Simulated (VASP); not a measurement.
Wanted: the native input for a VASP 6.6.1 run.

- Task: single point
- Functional: revPBE
- Dispersion: D3(BJ)
- Potentials or basis: VASP PAW PBE potentials, release 64 (As)
- Cutoff: 400 eV
- k mesh: 12 × 12 × 1
- Occupations: gaussian, width 0.03 eV
- Spin: no spin polarisation
- Dipole correction: yes
- Further INCAR settings: ALGO = Normal; EDIFF = 1e-06; NBANDS = 12; NELMDL = -8

The structure of As lies in POSCAR:

```
As
1.0
    3.5650563847      0.0000000000      0.0000000000
   -1.7825281924      3.0874293951      0.0000000000
    0.0000000000      0.0000000000     26.6000000028
As
2
Direct
    0.3333333333      0.6666666667      0.2630698106
    0.6666666667      0.3333333333      0.3158775578
```

These files were run (other wordings do the same):

INCAR

```
SYSTEM = As
PREC = Accurate
ENCUT = 400
EDIFF = 1E-6
ISMEAR = 0
SIGMA = 0.03
LREAL = .False.
LASPH = .True.
NELM = 120
ALGO = Normal
ISIF = 2
LWAVE = .False.
LCHARG = .False.
LDIPOL = .True.
IDIPOL = 3
DIPOL = 0.5 0.5 0.289
GGA = RE
IVDW = 12
NBANDS = 12
GGA_COMPAT = .False.
NELMDL = -8
```

KPOINTS

```
Automatic mesh
0
Gamma
  12 12 1
  0 0 0
```

Potentials or basis: VASP PAW PBE potentials, release 64 (As).

The run is started by

```bash
$ cat potpaw_PBE.64/As/POTCAR > POTCAR
$ mpirun -np 1 vasp_std > vasp.out
```

Results of the run:

- Largest force: 0.079 eV/Å
- Band gap on the k mesh: 1.56 eV (least direct gap 2.11 eV)
- Dispersion energy per atom: -0.433 eV

Caveat: the PAW data sets were made with another functional, which shifts forces and pressure a little.

It took 55 s on 1 thread of Intel Xeon 8481C, with other jobs on the host, peak memory 0.31 GiB.
